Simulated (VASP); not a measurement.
# W (I4_1/amd) in VASP: relaxation of cell and atoms with PBE

Aim: the relaxation of cell and atoms of W with PBE.

All numbers are computed with VASP 6.6.1; they aren't measurements. Logs are shortened: lines on timing, memory, paths and dates and some standing lists are left out, and cuts for length are marked.

**1. The cell of the first run**

It takes space group I4_1/amd (No. 141, tetragonal). Conventional cell: a = 5.115 Å, b = 5.115 Å, c = 2.697 Å, α = 90.00°, β = 90.00°, γ = 90.00°. W (site symmetry -4m2) has 10 W at 2.64 to 3.26 Å within 3.5 Å.

**2. Relaxation of cell and atoms, PBE**

Input file INCAR:

```
SYSTEM = W
PREC = Accurate
ENCUT = 600
EDIFF = 1E-7
ISMEAR = 0
SIGMA = 0.1
LREAL = .FALSE.
LASPH = .TRUE.
NELM = 100
ALGO = Fast
ISIF = 3
LWAVE = .FALSE.
LCHARG = .FALSE.
GGA = PE
IBRION = 2
NSW = 100
EDIFFG = -0.01
```

Input file KPOINTS:

```
Automatic mesh
0
G
  18 18 18
  0 0 0
```

Input file POSCAR:

```
W
1.0
   -2.5573030913      2.5573030913      1.3486553056
    2.5573030913     -2.5573030913      1.3486553056
    2.5573030913      2.5573030913     -1.3486553056
W
2
Direct
    0.0000000000      0.0000000000      0.0000000000
    0.7500000000      0.2500000000      0.5000000000
```

Potentials or basis: VASP PAW PBE potentials, release 64 (W_sv).

Started as:

```console
$ cat potpaw_PBE.64/W_sv/POTCAR > POTCAR
$ mpirun -np 1 vasp_std > vasp.out
```

OUTCAR:

```text
SYSTEM = W
   PREC = Accurate
   ENCUT = 600
   EDIFF = 1E-7
   ISMEAR = 0
   LREAL = .FALSE.
   LASPH = .TRUE.
   NELM = 100
   ISIF = 3
   GGA = PE
   IBRION = 2
   NSW = 100
   EDIFFG = -0.01

 ion  position               nearest neighbor table
   1  0.000  0.000  0.000-   2 2.64   2 2.64   2 2.64   2 2.64   2 3.26   2 3.26   2 3.26   2 3.26

   2  0.750  0.250  0.500-   1 2.64   1 2.64   1 2.64   1 2.64   1 3.26   1 3.26   1 3.26   1 3.26

  LATTYP: Found a body centered tetragonal cell.
 ALAT       =     5.1146061826
 C/A-ratio  =     0.5273740568

  Lattice vectors:

 A1 = (  -2.5573030913,   2.5573030913,   1.3486553056)
 A2 = (   2.5573030913,  -2.5573030913,   1.3486553056)
 A3 = (   2.5573030913,   2.5573030913,  -1.3486553056)

Analysis of symmetry for initial positions (statically):
=====================================================================
 Subroutine PRICEL returns:
 Original cell was already a primitive cell.

 Routine SETGRP: Setting up the symmetry group for a
 body centered tetragonal supercell.

 Subroutine GETGRP returns: Found 16 space group operations
 (whereof  8 operations were pure point group operations)
 out of a pool of 16 trial point group operations.

The static configuration has the point symmetry D_2d.
 The point group associated with its full space group is D_4h.

Analysis of symmetry for dynamics (positions and initial velocities):
=====================================================================
 Subroutine PRICEL returns:
 Original cell was already a primitive cell.

 Routine SETGRP: Setting up the symmetry group for a
 body centered tetragonal supercell.

 Subroutine GETGRP returns: Found 16 space group operations
 (whereof  8 operations were pure point group operations)
 out of a pool of 16 trial point group operations.

The dynamic configuration has the point symmetry D_2d.
 The point group associated with its full space group is D_4h.

 Subroutine INISYM returns: Found 16 space group operations
 (whereof  8 operations are pure point group operations),
 and found     1 'primitive' translations

----------------------------------------------------------------------------------------

                                     Primitive cell

  volume of cell :      35.2797

  direct lattice vectors                    reciprocal lattice vectors
    -2.557303091  2.557303091  1.348655306     0.000000000  0.195518475  0.370739653
     2.557303091 -2.557303091  1.348655306     0.195518475  0.000000000  0.370739653
     2.557303091  2.557303091 -1.348655306     0.195518475  0.195518475  0.000000000

  length of vectors
     3.859853538  3.859853538  3.859853538     0.419136451  0.419136451  0.276504879

  position of ions in fractional coordinates (direct lattice)
     0.000000000  0.000000000  0.000000000
     0.750000000  0.250000000  0.500000000

  ion indices of the primitive-cell ions
   primitive index   ion index
                 1           1
                 2           2

----------------------------------------------------------------------------------------

 KPOINTS: Automatic mesh

Automatic generation of k-mesh.
 Grid dimensions read from file:
 generate k-points for:   18   18   18

 Generating k-lattice:

  Cartesian coordinates                     Fractional coordinates (reciprocal lattice)
     0.000000000  0.010862137  0.020596647     0.055555556  0.000000000  0.000000000
     0.010862137  0.000000000  0.020596647     0.000000000  0.055555556  0.000000000
     0.010862137  0.010862137  0.000000000     0.000000000  0.000000000  0.055555556

  Length of vectors
     0.023285358  0.023285358  0.015361382

  Shift w.r.t. Gamma in fractional coordinates (k-lattice)
     0.000000000  0.000000000  0.000000000

 Subroutine IBZKPT returns following result:
 ===========================================

 Found    480 irreducible k-points:

 Following reciprocal coordinates:
            Coordinates               Weight
  0.000000  0.000000  0.000000      1.000000
  0.055556  0.000000  0.000000      8.000000
  0.111111  0.000000  0.000000      8.000000
  0.166667  0.000000  0.000000      8.000000
  0.222222  0.000000  0.000000      8.000000
  0.277778 -0.000000  0.000000      8.000000
[... 16 lines left out ...]
 -0.277778  0.055556 -0.000000     16.000000
 -0.222222  0.055556  0.000000     16.000000
 [... further k-points ...]
   k-points           NKPTS =    480   k-points in BZ     NKDIM =    480   number of bands    NBANDS=     18
   number of dos      NEDOS =    301   number of ions     NIONS =      2
   total plane-waves  NPLWV =  32768
   dimension x,y,z NGX =    32 NGY =   32 NGZ =   32
   dimension x,y,z NGXF=    64 NGYF=   64 NGZF=   64
   ions per type =               2
   NGX,Y,Z   is equivalent  to a cutoff of  13.78, 13.78, 13.78 a.u.
   NGXF,Y,Z  is equivalent  to a cutoff of  27.57, 27.57, 27.57 a.u.
 SYSTEM =  W
   PREC   = accura    normal or accurate (medium, high low for compatibility)
   ISTART =      0    job   : 0-new  1-cont  2-samecut
   ICHARG =      2    charge: 1-file 2-atom 10-const
   ISPIN  =      1    spin polarized calculation?
   LNONCOLLINEAR =      F non collinear calculations
   LSORBIT =      F    spin-orbit coupling
   LASPH  =      T    aspherical Exc in radial PAW
   ENCUT  =  600.0 eV  44.10 Ry    6.64 a.u.   7.71  7.71  7.71*2*pi/ulx,y,z
   NELM   =    100;   NELMIN=  2; NELMDL= -5     # of ELM steps
   EDIFF  = 0.1E-06   stopping-criterion for ELM
   LREAL  =      F    real-space projection
   EDIFFG = -.1E-01   stopping-criterion for IOM
   NSW    =    100    number of steps for IOM
   IBRION =      2    ionic relax: 0-MD 1-quasi-New 2-CG
   NFREE  =      1    steps in history (QN), initial steepest desc. (CG)
   ISIF   =      3    stress and relaxation
   ISYM   =      2    0-nonsym 1-usesym 2-fastsym
   POTIM  = 0.5000    time-step for ionic-motion
   TEBEG  =    0.0;   TEEND  =   0.0 temperature during run
   PSTRESS=    0.0 pullay stress
   NELECT =      28.0000    total number of electrons
   NUPDOWN=      -1.0000    fix difference up-down
   EMIN   =  10.00;   EMAX   =-10.00  energy-range for DOS
   EFERMI =   0.00;   METHOD = LEGACY
   ISMEAR =     0;   SIGMA  =   0.10  broadening in eV -4-tet -1-fermi 0-gaus
   EFERMI_NEDOS =   21; number of points for ismear=-14 and -15
   IALGO  =     68    algorithm
   IMIX   =      4    mixing-type and parameters
     AMIX     =   0.40;   BMIX     =  1.00
     AMIX_MAG =   1.60;   BMIX_MAG =  1.00
  volume/ion in A,a.u.               =      17.64       119.04
  Fermi-wavevector in a.u.,A,eV,Ry     =   1.515720  2.864296 31.258132  2.297408
  Thomas-Fermi vector in A             =   2.625206
   LORBIT       =      0    0 simple, 1 ext, 2 COOP (PROOUT), +10 PAW based schemes
   GGA     = PE    functional components
   LHFCALC =     F    Hartree Fock is set to
   AEXX    =    0.0000 exact exchange contribution
   IVDW    =     0    specifies the selected vdW correction
   LEPSILON=     F    determine dielectric tensor
   LRPA    =     F    only Hartree local field effects (RPA)
 conjugate gradient relaxation of ions
 non-spin polarized calculation
 RMM-DIIS sequential band-by-band and
 Gauss-broadening in eV      SIGMA  =   0.10
  energy-cutoff  :      600.00
  volume of cell :       35.28
 maximum number of plane-waves:      1205
   NGX = 15   NGY = 15   NGZ = 15

--------------------------------------- Ionic step        1  -------------------------------------------

 number of electron      27.9999998 magnetization

 Free energy of the ion-electron system (eV)
  ---------------------------------------------------
  ext. energy  EPLUGINS =         0.00000000
  ---------------------------------------------------
  free energy    TOTEN  =       -23.65977822 eV

  energy without entropy =      -23.65026439  energy(sigma->0) =      -23.65502130

------------------------ aborting loop because EDIFF is reached ----------------------------------------

  FORCE on cell =-STRESS in cart. coord.  units (eV):
  Direction    XX          YY          ZZ          XY          YZ          ZX
  --------------------------------------------------------------------------------------
  -------------------------------------------------------------------------------------
  Total        0.1353573      0.1353573     -0.1274582      0.0000000     -0.0000000      0.0000000
  in kB        6.1470535      6.1470535     -5.7883240      0.0000000     -0.0000000      0.0000000
  external PRESSURE =       2.1685943 kB  Pullay stress =       0.0000000 kB
[... 201 lines left out ...]
  energy  without entropy=      -23.6506283264  energy(sigma->0) =      -23.65533020

--------------------------------------- Ionic step        7  -------------------------------------------

 number of electron      27.9999997 magnetization

 Free energy of the ion-electron system (eV)
  ---------------------------------------------------
  ext. energy  EPLUGINS =         0.00000000
  ---------------------------------------------------
  free energy    TOTEN  =       -23.66020613 eV

  energy without entropy =      -23.65074755  energy(sigma->0) =      -23.65547684

 E-fermi :   9.8542     XC(G=0): -12.9328

 val. band max:        9.8508046020   @ k =  -0.2222   0.4444   0.1111
 cond. band min:       9.8541651374   @ k =  -0.2222   0.4444   0.1667
 fundamental gap:      0.0033605353
 Fermi energy:         9.8541529105

 k-point     1 :       0.0000    0.0000    0.0000
  band No.  band energies     occupation
      1     -64.1611      2.00000
      2     -63.9728      2.00000
      3     -28.8315      2.00000
      4     -28.8315      2.00000
      5     -27.8038      2.00000
      6     -27.8038      2.00000
[... 10 lines left out ...]
     17      12.1181      0.00000
     18      14.6457      0.00000
[... 466 lines left out ...]
      2     -63.9700      2.00000
      3     -28.8042      2.00000
      4     -28.6840      2.00000
      5     -28.0887      2.00000
      6     -28.0182      2.00000
[... 10 lines left out ...]
     17      11.8603      0.00000
     18      13.9619      0.00000

 [... further k-points ...]

------------------------ aborting loop because EDIFF is reached ----------------------------------------

  FORCE on cell =-STRESS in cart. coord.  units (eV):
  Direction    XX          YY          ZZ          XY          YZ          ZX
  --------------------------------------------------------------------------------------
  -------------------------------------------------------------------------------------
  Total       -0.0084571     -0.0084571     -0.0011783      0.0000000      0.0000000      0.0000000
  in kB       -0.3836966     -0.3836966     -0.0534608      0.0000000      0.0000000      0.0000000
  external PRESSURE =      -0.2736180 kB  Pullay stress =       0.0000000 kB
[... 17 lines left out ...]
  FREE ENERGIE OF THE ION-ELECTRON SYSTEM (eV)
  ---------------------------------------------------
  free  energy   TOTEN  =       -23.6602061301 eV

  energy  without entropy=      -23.6507475453  energy(sigma->0) =      -23.65547684

 reached required accuracy - stopping structural energy minimisation
```

Run time: 27 min. Hardware: 1 thread of Intel Xeon 6975P-C, shared host; peak memory 0.45 GiB.

What came out:

| Item | Value |
| --- | --- |
| Free energy | -23.6602 eV |
| Relaxed volume | 17.66 Å³/atom |
| Relaxed cell | a = 3.865 Å, b = 3.865 Å, c = 3.865 Å, α = 96.95°, β = 96.95°, γ = 139.28° |
| Space group after relaxing (to 0.1 Å) | I4_1/amd (No. 141) |
| Energy gained by relaxing | 0.2 meV/atom |
| Ionic steps | 7 |
| Pressure after relaxing | 0.0 GPa |
| Band gap on the k mesh | zero (bands 14 and 15 overlap by 3.13 eV) |

Step by step:
```csv
step,energy change (eV),largest force (eV/Å),pressure (GPa),volume (Å³)
1,0.0000,0.0000,0.22,35.28
2,-0.0002,0.0000,-0.61,35.40
3,-0.0004,0.0000,-0.25,35.35
4,-0.0004,0.0000,-0.30,35.36
5,-0.0004,0.0000,-0.27,35.35
6,-0.0003,0.0000,0.53,35.24
7,-0.0004,0.0000,-0.03,35.31
```

Final structure:
```xyz
2
Lattice="-2.5622 2.5622 1.3448 2.5622 -2.5622 1.3448 2.5622 2.5622 -1.3448" Properties=species:S:1:pos:R:3 pbc="T T T"
W     0.0000    0.0000    0.0000
W     0.0000    2.5622    0.6724
```

Caveat: spin-orbit coupling is left out, which moves the levels of the heavy elements.
